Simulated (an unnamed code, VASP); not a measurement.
# TiO: VASP beside the unnamed code

```
CELL_PARAMETERS angstrom
3.88925 0.00000 0.00000
0.00000 3.88925 0.00000
0.00000 0.00000 3.88925
ATOMIC_POSITIONS crystal
Ti 0.50000 0.50000 0.00000
Ti 0.00000 0.50000 0.50000
Ti 0.50000 0.00000 0.50000
O 0.00000 0.50000 0.00000
O 0.50000 0.00000 0.00000
O 0.00000 0.00000 0.50000
```

Alike in both runs: task single point; functional r2SCAN; k mesh 10 × 10 × 10; occupations gaussian, width 0.1 eV; collinear spin.

|  | VASP | unnamed code |
| --- | --- | --- |
| version | VASP 6.6.1 | unnamed code |
| potentials or method | VASP PAW PBE potentials, release 64 (Ti_sv, O) | scalar-relativistic, plane waves, PAW |
| plane-wave cutoff (eV) | 520 | 500 |
| valence electrons in the cell | 54 | 54 |

```tsv
	VASP	unnamed code	unnamed code less VASP
gap on the k mesh at the Fermi level (eV)	none	none	-
net moment per atom (μB)	0.00	0.05	+0.053
size of the moment on the site where the two differ most (μB)	0.00	0.06	+0.054
```

VASP's potentials were made for PBE, not for r2SCAN. Site moments also hang on the region over which each program counts them. A gap of «none» marks a metal or a gap that the smearing closes. The unnamed code's warnings: stability check not made.

Run times:

|  | VASP | unnamed code |
| --- | --- | --- |
| wall time | not given | 141 s |
| run on | 1 core | 1 thread |
| processor | AMD EPYC 7R13 (Zen 3) | Intel Xeon at 2.5 GHz (Skylake/Cascade Lake) |
| launch command | `mpirun -np 1 vasp_std > vasp.out` | `dft run input.yaml --threads 1 --pin off --max-ram 2560MiB --backend cpu --events-out ev --progress --plain --runs-dir out` |

Each time is that of a single run on a host shared with other jobs, which can slow it. A run may also have computed things that aren't shown. The unnamed code was a development build.
